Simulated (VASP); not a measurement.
# SnTe in VASP: a series of runs, part 2 of 2

VASP 6.6.1. Earlier steps stand in the parts before.

## (3) Single point, r2SCAN

The input, POSCAR:

```
SnTe
1.0
    4.1550730442      0.0000000000      0.0000000000
   -2.0775365221      3.5983988108      0.0000000000
    0.0000000000      0.0000000000     27.1593486940
Sn Te
1 1
Direct
    0.3333333333      0.6666666667      0.2712399787
    0.6666666667      0.3333333333      0.3326036622
```

The input, INCAR.step1:

```
ALGO = Normal
DIPOL = 0.5 0.5 0.302
EDIFF = 1E-5
ENCUT = 440
GGA = PE
GGA_COMPAT = F
IDIPOL = 3
ISMEAR = -1
LASPH = T
LCHARG = F
LDIPOL = T
LREAL = F
LWAVE = T
NBANDS = 17
NELM = 120
NELMDL = -8
PREC = Accurate
SIGMA = 0.02
```

The input, INCAR.step2:

```
ALGO = Normal
DIPOL = 0.5 0.5 0.302
EDIFF = 1E-6
ENCUT = 440
GGA_COMPAT = F
IDIPOL = 3
ISIF = 2
ISMEAR = -1
ISTART = 1
LASPH = T
LCHARG = F
LDIPOL = T
LMIXTAU = T
LREAL = F
LWAVE = F
METAGGA = R2SCAN
NBANDS = 17
NELM = 120
PREC = Accurate
SIGMA = 0.02
```

The input, KPOINTS:

```
k-points
0
Gamma
  6 6 1
```

Potentials or basis: VASP PAW PBE potentials, release 64 (Sn_d, Te).

Command:

```console
$ cat potpaw_PBE.64/Sn_d/POTCAR potpaw_PBE.64/Te/POTCAR > POTCAR
$ cp INCAR.step1 INCAR
$ mpirun -np 1 vasp_std > vasp.out
$ cp INCAR.step2 INCAR
$ mpirun -np 1 vasp_std > vasp.out
```

OUTCAR:

```text
EDIFF = 1E-6
   ENCUT = 440
   ISIF = 2
   ISMEAR = -1
   ISTART = 1
   LASPH = T
   LREAL = F
   METAGGA = R2SCAN
   NELM = 120
   PREC = Accurate

 ion  position               nearest neighbor table
   1  0.333  0.667  0.271-   2 2.92   2 2.92   2 2.92
   2  0.667  0.333  0.333-   1 2.92   1 2.92   1 2.92

  LATTYP: Found a hexagonal cell.
 ALAT       =     4.1550730442
 C/A-ratio  =     6.5364311060

  Lattice vectors:

 A1 = (   4.1550730442,   0.0000000000,   0.0000000000)
 A2 = (  -2.0775365221,   3.5983988108,   0.0000000000)
 A3 = (   0.0000000000,   0.0000000000,  27.1593486940)

Analysis of symmetry for initial positions (statically):
=====================================================================
 Subroutine PRICEL returns:
 Original cell was already a primitive cell.

 Routine SETGRP: Setting up the symmetry group for a
 hexagonal supercell.

 Subroutine GETGRP returns: Found  6 space group operations
 (whereof  6 operations were pure point group operations)
 out of a pool of 24 trial point group operations.

The static configuration has the point symmetry C_3v.

Analysis of symmetry for dynamics (positions and initial velocities):
=====================================================================
 Subroutine PRICEL returns:
 Original cell was already a primitive cell.

 Routine SETGRP: Setting up the symmetry group for a
 hexagonal supercell.

 Subroutine GETGRP returns: Found  6 space group operations
 (whereof  6 operations were pure point group operations)
 out of a pool of 24 trial point group operations.

The dynamic configuration has the point symmetry C_3v.

 Subroutine INISYM returns: Found  6 space group operations
 (whereof  6 operations are pure point group operations),
 and found     1 'primitive' translations

----------------------------------------------------------------------------------------

                                     Primitive cell

  volume of cell :     406.0760

  direct lattice vectors                    reciprocal lattice vectors
     4.155073044  0.000000000  0.000000000     0.240669656  0.138950691  0.000000000
    -2.077536522  3.598398811  0.000000000     0.000000000  0.277901381  0.000000000
     0.000000000  0.000000000 27.159348694     0.000000000  0.000000000  0.036819734

  length of vectors
     4.155073044  4.155073044 27.159348694     0.277901381  0.277901381  0.036819734

  position of ions in fractional coordinates (direct lattice)
     0.333333333  0.666666667  0.271239979
     0.666666667  0.333333333  0.332603662

  ion indices of the primitive-cell ions
   primitive index   ion index
                 1           1
                 2           2

----------------------------------------------------------------------------------------

 KPOINTS: k-points

Automatic generation of k-mesh.
 Grid dimensions read from file:
 generate k-points for:    6    6    1

 Generating k-lattice:

  Cartesian coordinates                     Fractional coordinates (reciprocal lattice)
     0.040111609  0.023158448  0.000000000     0.166666667  0.000000000  0.000000000
     0.000000000  0.046316897  0.000000000     0.000000000  0.166666667  0.000000000
     0.000000000  0.000000000  0.036819734     0.000000000  0.000000000  1.000000000

  Length of vectors
     0.046316897  0.046316897  0.036819734

  Shift w.r.t. Gamma in fractional coordinates (k-lattice)
     0.000000000  0.000000000  0.000000000

 Subroutine IBZKPT returns following result:
 ===========================================

 Found      7 irreducible k-points:

 Following reciprocal coordinates:
            Coordinates               Weight
  0.000000  0.000000  0.000000      1.000000
  0.166667  0.000000  0.000000      6.000000
  0.333333 -0.000000  0.000000      6.000000
  0.500000  0.000000  0.000000      3.000000
  0.166667  0.166667  0.000000      6.000000
  0.333333  0.166667  0.000000     12.000000
  0.333333  0.333333  0.000000      2.000000
   k-points           NKPTS =      7   k-points in BZ     NKDIM =      7   number of bands    NBANDS=     17
   number of dos      NEDOS =    301   number of ions     NIONS =      2
   total plane-waves  NPLWV = 150528
   dimension x,y,z NGX =    28 NGY =   28 NGZ =  192
   dimension x,y,z NGXF=    56 NGYF=   56 NGZF=  384
   ions per type =               1   1
   NGX,Y,Z   is equivalent  to a cutoff of  11.20, 11.20, 11.75 a.u.
   NGXF,Y,Z  is equivalent  to a cutoff of  22.41, 22.41, 23.51 a.u.
 SYSTEM =  unknown system
   PREC   = accura    normal or accurate (medium, high low for compatibility)
   ISTART =      1    job   : 0-new  1-cont  2-samecut
   ICHARG =      0    charge: 1-file 2-atom 10-const
   ISPIN  =      1    spin polarized calculation?
   LNONCOLLINEAR =      F non collinear calculations
   LSORBIT =      F    spin-orbit coupling
   LASPH  =      T    aspherical Exc in radial PAW
   ENCUT  =  440.0 eV  32.34 Ry    5.69 a.u.   7.11  7.11 46.45*2*pi/ulx,y,z
   NELM   =    120;   NELMIN=  2; NELMDL=  0     # of ELM steps
   EDIFF  = 0.1E-05   stopping-criterion for ELM
   LREAL  =      F    real-space projection
   EDIFFG = 0.1E-04   stopping-criterion for IOM
   NSW    =      0    number of steps for IOM
   IBRION =     -1    ionic relax: 0-MD 1-quasi-New 2-CG
   NFREE  =      0    steps in history (QN), initial steepest desc. (CG)
   ISIF   =      2    stress and relaxation
   ISYM   =      2    0-nonsym 1-usesym 2-fastsym
   POTIM  = 0.5000    time-step for ionic-motion
   TEBEG  =    0.0;   TEEND  =   0.0 temperature during run
   PSTRESS=    0.0 pullay stress
   NELECT =      20.0000    total number of electrons
   NUPDOWN=      -1.0000    fix difference up-down
   EMIN   =  10.00;   EMAX   =-10.00  energy-range for DOS
   EFERMI =   0.00;   METHOD = LEGACY
   ISMEAR =    -1;   SIGMA  =   0.02  broadening in eV -4-tet -1-fermi 0-gaus
   EFERMI_NEDOS =   21; number of points for ismear=-14 and -15
   IALGO  =     38    algorithm
   IMIX   =      4    mixing-type and parameters
     AMIX     =   0.40;   BMIX     =  1.00
     AMIX_MAG =   1.60;   BMIX_MAG =  1.00
  volume/ion in A,a.u.               =     203.04      1370.17
  Fermi-wavevector in a.u.,A,eV,Ry     =   0.600089  1.134004  4.899552  0.360107
  Thomas-Fermi vector in A             =   1.651816
   LORBIT       =      0    0 simple, 1 ext, 2 COOP (PROOUT), +10 PAW based schemes
   METAGGA = R2SCAN    functional components
   LHFCALC =     F    Hartree Fock is set to
   AEXX    =    0.0000 exact exchange contribution
   IVDW    =     0    specifies the selected vdW correction
   LEPSILON=     F    determine dielectric tensor
   LRPA    =     F    only Hartree local field effects (RPA)
 non-spin polarized calculation
  energy-cutoff  :      440.00
  volume of cell :      406.08
 maximum number of plane-waves:      8565
   NGX = 15   NGY = 15   NGZ = 93

 number of electron      20.0000006 magnetization

 dipolmoment           0.000000      0.000000      0.039130 electrons x Angstroem

 Free energy of the ion-electron system (eV)
  ---------------------------------------------------
  ext. energy  EPLUGINS =         0.00000000
  ---------------------------------------------------
  free energy    TOTEN  =       -50.45387945 eV

  energy without entropy =      -50.45387945  energy(sigma->0) =      -50.45387945

 E-fermi :  -3.3962     XC(G=0):  -1.9308

 val. band max:       -3.8953815645   @ k =   0.0000   0.0000   0.0000
 cond. band min:      -1.6365470021   @ k =   0.3333  -0.0000   0.0000
 fundamental gap:      2.2588345624
 Fermi energy:        -3.3962129832

 k-point     1 :       0.0000    0.0000    0.0000
  band No.  band energies     occupation
      1     -25.0528      2.00000
      2     -25.0527      2.00000
      3     -24.9874      2.00000
      4     -24.9874      2.00000
      5     -24.9666      2.00000
      6     -15.4867      2.00000
[... 9 lines left out ...]
     16       2.0555      0.00000
     17       2.3648      0.00000
[... 101 lines left out ...]
 k-point     7 :       0.3333    0.3333    0.0000
  band No.  band energies     occupation
      1     -25.0545      2.00000
      2     -25.0395      2.00000
      3     -24.9956      2.00000
      4     -24.9944      2.00000
      5     -24.9537      2.00000
      6     -13.9898      2.00000
[... 9 lines left out ...]
     16       4.8086      0.00000
     17       4.8746      0.00000

------------------------ aborting loop because EDIFF is reached ----------------------------------------

 vacuum level on the upper side and lower side of the slab       (xc-potential included)         0.230        -0.227

  FORCE on cell =-STRESS in cart. coord.  units (eV):
  Direction    XX          YY          ZZ          XY          YZ          ZX
  --------------------------------------------------------------------------------------
  -------------------------------------------------------------------------------------
  Total        0.0197833      0.0197833      0.0622841      0.0000000      0.0000000      0.0000000
  in kB        0.0780552      0.0780552      0.2457428      0.0000000      0.0000000      0.0000000
  external PRESSURE =       0.1339511 kB  Pullay stress =       0.0000000 kB

 VOLUME and BASIS-vectors are now :
 -----------------------------------------------------------------------------
  energy-cutoff  :      440.00
  volume of cell :      406.08
      direct lattice vectors                 reciprocal lattice vectors
     4.155073044  0.000000000  0.000000000     0.240669656  0.138950691  0.000000000
    -2.077536522  3.598398811  0.000000000     0.000000000  0.277901381  0.000000000
     0.000000000  0.000000000 27.159348694     0.000000000  0.000000000  0.036819734

 POSITION                                       TOTAL-FORCE (eV/Angst)
 -----------------------------------------------------------------------------------
     -0.00000      2.39893      7.36670        -0.000000      0.000000     -0.035584
      2.07754      1.19947      9.03330         0.000000     -0.000000      0.035584
 -----------------------------------------------------------------------------------
    total drift:                               -0.000001      0.000000      0.000541

  FREE ENERGIE OF THE ION-ELECTRON SYSTEM (eV)
  ---------------------------------------------------
  free  energy   TOTEN  =       -50.4538794538 eV

  energy  without entropy=      -50.4538794538  energy(sigma->0) =      -50.45387945

 vacuum level on the upper side and lower side of the slab         1.948         1.480
```

Run time: 6 min. Hardware: 1 thread of Intel Xeon 8481C, shared host; peak memory 0.42 GiB.

Results:

```
Free energy            : -50.4539 eV
Largest force          : 0.036 eV/Å
Band gap on the k mesh : 2.26 eV (least direct gap 2.57 eV)
```

Forces in eV/Å, atoms in the order of the input:
```
Sn   0.000  0.000 -0.036
Te   0.000  0.000  0.036
```

Caveat: the PAW data sets were made with another functional, which shifts forces and pressure a little; spin-orbit coupling is left out, which moves the levels of the heavy elements.
